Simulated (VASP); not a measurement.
# H4CO: single point with r2SCAN+D3(BJ)

System: H4CO.

```xyz
36
Lattice="7.6186 0.0000 0.0000 0.0000 7.6186 0.0000 0.0000 0.0000 7.6186" Properties=species:S:1:pos:R:3 pbc="T T T"
C     4.6358    4.0705    2.3038
C     7.0519    7.1901    0.5653
C     1.4237    2.4918    3.8908
C     3.8919    7.3779    5.3052
C     0.9366    3.0417    0.1404
C     0.5330    6.6172    4.1235
O     4.6713    2.6917    2.6901
O     8.2997    6.4258    0.6476
O     2.0792    1.8091    2.8351
O     3.2313    6.1581    5.7053
O     1.6115    1.8335    0.0918
O     1.5463    6.0225    3.3230
H     3.5765    4.4087    2.1519
H     5.5758    2.3926    2.7743
H     5.1617    4.7405    3.0290
H     5.0729    4.0990    1.3476
H     6.3473    6.5466    1.0591
H     8.8630    6.8653    0.0119
H     7.0661    8.2522    1.0106
H     6.8015    7.2823   -0.4584
H     0.3555    2.2314    3.8795
H     3.0079    2.0489    2.9266
H     1.8667    2.1920    4.8295
H     1.4276    3.5906    3.7391
H     4.0436    8.0432    6.2119
H     2.7641    5.8767    4.8964
H     4.9127    7.1896    4.9211
H     3.3168    7.9755    4.5416
H     0.5056    3.1994   -0.8149
H     1.8116    1.5724    1.0071
H     0.0526    3.0984    0.8668
H     1.5541    3.8618    0.2885
H     1.0336    6.9526    5.0138
H     1.3209    6.1068    2.3757
H     0.1861    7.5159    3.6400
H    -0.2031    5.8714    4.3513
```

```
Program             : VASP 6.6.1
Task                : single point
Functional          : r2SCAN
Dispersion          : D3(BJ)
Potentials or basis : VASP PAW PBE potentials, release 64 (C, O, H)
Cutoff              : 580 eV
k mesh              : 1 × 1 × 1
Occupations         : fermi-dirac, width 0.05 eV
Spin                : no spin polarisation
```

```
Pressure                   : -0.2 GPa
Largest force              : 2.471 eV/Å
Band gap on the k mesh     : 5.15 eV
Dispersion energy per atom : -0.015 eV
```

Forces in eV/Å, atoms in the order of the input:
```
C   -0.714  0.467  0.684
C    0.783  0.449  1.206
C   -0.803  0.610 -0.455
C    0.205  1.068  0.699
C   -2.353 -0.450  0.603
C    1.023  0.130 -0.521
O   -0.900 -0.024  0.562
O   -0.762  0.849  0.323
O   -0.504 -0.140 -0.098
O    0.090  0.760 -0.619
O    0.374 -1.277  0.073
O    0.495 -0.365 -0.152
H    0.811 -0.528  0.582
H    0.360 -0.015  0.016
H   -0.450 -0.488 -0.461
H    0.843  0.608 -1.328
H   -0.608  0.058  0.302
H    0.845  0.090 -0.327
H    0.313 -1.610 -0.341
H   -0.488  0.164 -1.112
H    0.167 -0.309  0.054
H    0.780 -0.046 -0.328
H   -0.015  0.115  0.617
H    0.367 -0.274  0.196
H   -0.419 -0.805 -0.839
H    0.143 -0.193  0.154
H   -0.331 -0.146 -0.120
H    0.400 -0.746  0.632
H   -0.605  0.123 -1.138
H    0.134  0.200  0.181
H    1.077 -0.268 -0.482
H    1.381  1.698  0.742
H    0.019  0.039  0.736
H   -0.068  0.120 -0.010
H   -0.717  0.234 -0.244
H   -0.875 -0.098  0.213
```

Stress tensor (GPa, compression positive):
```
 0.27  0.68 -0.26
 0.68 -1.19 -0.43
-0.26 -0.43  0.31
```

Levels at points of the mesh, in eV from the valence-band top:
```
           k point  band 39  band 40  band 41  band 42  band 43  band 44  band 45  band 46
(0.00, 0.00, 0.00)    -0.48    -0.34    -0.12     0.00     5.15     6.31     6.89     6.96
```

Wall time 6.9 min on 1 thread of Intel Xeon 8481C (shared host), peak memory 0.54 GiB.

Caveat: the k points lie up to 0.82 Å⁻¹ apart; the PAW data sets were made with another functional, which shifts forces and pressure a little.
